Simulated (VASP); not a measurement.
# Pt (Fm-3m) in VASP: single point with PBE

Aim: the single point of Pt with PBE.

All numbers are computed with VASP 6.6.1; they aren't measurements. Logs are shortened: lines on timing, memory, paths and dates and some standing lists are left out, and cuts for length are marked.

### 1 The cell of the first run

It takes space group Fm-3m (No. 225, cubic). The conventional cell has a = 3.971 Å, b = 3.971 Å, c = 3.971 Å, α = 90.00°, β = 90.00°, γ = 90.00°. Within 3.7 Å of Pt (site symmetry m-3m) lie 12 Pt at 2.81 Å.

### 2 Single point, PBE

Contents of INCAR:

```
ALGO = Normal ; EDIFF = 1E-6
ENCUT = 500 ; GGA = PE
GGA_COMPAT = False ; ISIF = 2
ISMEAR = -1 ; LASPH = True
LCHARG = True ; LELF = True
LREAL = False ; LVHAR = True
LWAVE = False ; NBANDS = 11
NELM = 120 ; PREC = Accurate
SIGMA = 0.1
```

Contents of KPOINTS:

```
k-points
0
Gamma
  14 14 14
```

Contents of POSCAR:

```
Pt
1.0
    0.0000000000      1.9857075823      1.9857075823
    1.9857075823      0.0000000000      1.9857075823
    1.9857075823      1.9857075823      0.0000000000
Pt
1
Direct
    0.0000000000      0.0000000000      0.0000000000
```

Potentials or basis: VASP PAW PBE potentials, release 64 (Pt).

On the command line:

```console
$ cat potpaw_PBE.64/Pt/POTCAR > POTCAR
$ mpirun -np 1 vasp_std > vasp.out
```

OUTCAR:

```text
EDIFF = 1E-6
   ENCUT = 500
   GGA = PE
   ISIF = 2
   ISMEAR = -1
   LASPH = True
   LREAL = False
   NELM = 120
   PREC = Accurate

 ion  position               nearest neighbor table
   1  0.000  0.000  0.000-

  LATTYP: Found a face centered cubic cell.
 ALAT       =     3.9714151646

  Lattice vectors:

 A1 = (   0.0000000000,   1.9857075823,   1.9857075823)
 A2 = (   1.9857075823,   0.0000000000,   1.9857075823)
 A3 = (   1.9857075823,   1.9857075823,   0.0000000000)

Analysis of symmetry for initial positions (statically):
=====================================================================
 Subroutine PRICEL returns:
 Original cell was already a primitive cell.

 Routine SETGRP: Setting up the symmetry group for a
 face centered cubic supercell.

 Subroutine GETGRP returns: Found 48 space group operations
 (whereof 48 operations were pure point group operations)
 out of a pool of 48 trial point group operations.

The static configuration has the point symmetry O_h .

Analysis of symmetry for dynamics (positions and initial velocities):
=====================================================================
 Subroutine PRICEL returns:
 Original cell was already a primitive cell.

 Routine SETGRP: Setting up the symmetry group for a
 face centered cubic supercell.

 Subroutine GETGRP returns: Found 48 space group operations
 (whereof 48 operations were pure point group operations)
 out of a pool of 48 trial point group operations.

The dynamic configuration has the point symmetry O_h .

 Subroutine INISYM returns: Found 48 space group operations
 (whereof 48 operations are pure point group operations),
 and found     1 'primitive' translations

----------------------------------------------------------------------------------------

                                     Primitive cell

  volume of cell :      15.6594

  direct lattice vectors                    reciprocal lattice vectors
     0.000000000  1.985707582  1.985707582    -0.251799411  0.251799411  0.251799411
     1.985707582  0.000000000  1.985707582     0.251799411 -0.251799411  0.251799411
     1.985707582  1.985707582  0.000000000     0.251799411  0.251799411 -0.251799411

  length of vectors
     2.808214594  2.808214594  2.808214594     0.436129373  0.436129373  0.436129373

  position of ions in fractional coordinates (direct lattice)
     0.000000000  0.000000000  0.000000000

  ion indices of the primitive-cell ions
   primitive index   ion index
                 1           1
[... 77 lines left out ...]
   NFREE  =      0    steps in history (QN), initial steepest desc. (CG)
   ISIF   =      2    stress and relaxation
   ISYM   =      2    0-nonsym 1-usesym 2-fastsym
   POTIM  = 0.5000    time-step for ionic-motion
   TEBEG  =    0.0;   TEEND  =   0.0 temperature during run
   PSTRESS=    0.0 pullay stress
   NELECT =      10.0000    total number of electrons
   NUPDOWN=      -1.0000    fix difference up-down
   EMIN   =  10.00;   EMAX   =-10.00  energy-range for DOS
   EFERMI =   0.00;   METHOD = LEGACY
   ISMEAR =    -1;   SIGMA  =   0.10  broadening in eV -4-tet -1-fermi 0-gaus
   EFERMI_NEDOS =   21; number of points for ismear=-14 and -15
   IALGO  =     38    algorithm
   IMIX   =      4    mixing-type and parameters
     AMIX     =   0.40;   BMIX     =  1.00
     AMIX_MAG =   1.60;   BMIX_MAG =  1.00
  volume/ion in A,a.u.               =      15.66       105.68
  Fermi-wavevector in a.u.,A,eV,Ry     =   1.409774  2.664087 27.041077  1.987463
  Thomas-Fermi vector in A             =   2.531796
   LORBIT       =      0    0 simple, 1 ext, 2 COOP (PROOUT), +10 PAW based schemes
   GGA     = PE    functional components
   LHFCALC =     F    Hartree Fock is set to
   AEXX    =    0.0000 exact exchange contribution
   IVDW    =     0    specifies the selected vdW correction
   LEPSILON=     F    determine dielectric tensor
   LRPA    =     F    only Hartree local field effects (RPA)
 non-spin polarized calculation
  energy-cutoff  :      500.00
  volume of cell :       15.66
 maximum number of plane-waves:       411
   NGX = 11   NGY = 11   NGZ = 11

 number of electron      10.0000002 magnetization

 Free energy of the ion-electron system (eV)
  ---------------------------------------------------
  ext. energy  EPLUGINS =         0.00000000
  ---------------------------------------------------
  free energy    TOTEN  =        -6.13379839 eV

  energy without entropy =       -6.07911002  energy(sigma->0) =       -6.10645420

 E-fermi :  10.5564     XC(G=0): -13.2652

 val. band max:       10.5528833025   @ k =   0.5000   0.5000   0.0000
 cond. band min:      10.5872297458   @ k =   0.5000   0.0000   0.0000
 fundamental gap:      0.0343464433
 Fermi energy:        10.5564466676

 k-point     1 :       0.0000    0.0000    0.0000
  band No.  band energies     occupation
      1       0.7562      2.00000
      2       6.9932      2.00000
      3       6.9932      2.00000
      4       6.9932      2.00000
      5       9.0181      2.00000
      6       9.0181      2.00000
      7      25.2933      0.00000
      8      30.0473      0.00000
      9      30.0473      0.00000
     10      30.0473      0.00000
     11      35.2552      0.00000
[... 309 lines left out ...]
 k-point    24 :       0.2857    0.1429    0.0000
  band No.  band energies     occupation
      1       3.2150      2.00000
      2       5.9909      2.00000
      3       7.3244      2.00000
      4       7.8676      2.00000
      5       8.9299      2.00000
      6       9.7430      1.99941
      7      24.5338      0.00000
      8      27.7565      0.00000
      9      29.0795      0.00000
     10      30.5495      0.00000
     11      34.2595      0.00000

 [... further k-points ...]

------------------------ aborting loop because EDIFF is reached ----------------------------------------

  FORCE on cell =-STRESS in cart. coord.  units (eV):
  Direction    XX          YY          ZZ          XY          YZ          ZX
  --------------------------------------------------------------------------------------
  -------------------------------------------------------------------------------------
  Total       -0.0447282     -0.0447282     -0.0447282      0.0000000      0.0000000      0.0000000
  in kB       -4.5763182     -4.5763182     -4.5763182      0.0000000      0.0000000      0.0000000
  external PRESSURE =      -4.5763182 kB  Pullay stress =       0.0000000 kB

 VOLUME and BASIS-vectors are now :
 -----------------------------------------------------------------------------
  energy-cutoff  :      500.00
  volume of cell :       15.66
      direct lattice vectors                 reciprocal lattice vectors
     0.000000000  1.985707582  1.985707582    -0.251799411  0.251799411  0.251799411
     1.985707582  0.000000000  1.985707582     0.251799411 -0.251799411  0.251799411
     1.985707582  1.985707582  0.000000000     0.251799411  0.251799411 -0.251799411

 POSITION                                       TOTAL-FORCE (eV/Angst)
 -----------------------------------------------------------------------------------
      0.00000      0.00000      0.00000         0.000000     -0.000000      0.000000
 -----------------------------------------------------------------------------------
    total drift:                                0.000000     -0.000000      0.000000

  FREE ENERGIE OF THE ION-ELECTRON SYSTEM (eV)
  ---------------------------------------------------
  free  energy   TOTEN  =        -6.1337983895 eV

  energy  without entropy=       -6.0791100181  energy(sigma->0) =       -6.10645420
```

Wall time 11 s (1 thread of Intel Xeon 8481C, shared host); peak memory 0.13 GiB.

What came out:

| Property | Result |
| --- | --- |
| Free energy | -6.1338 eV |
| Pressure | -0.5 GPa |
| Band gap on the k mesh | zero (bands 5 and 6 overlap by 2.10 eV) |

Caveat: spin-orbit coupling is left out, which moves the levels of the heavy elements.

The gap in the log of VASP goes by the Fermi energy; the results here count the filled bands.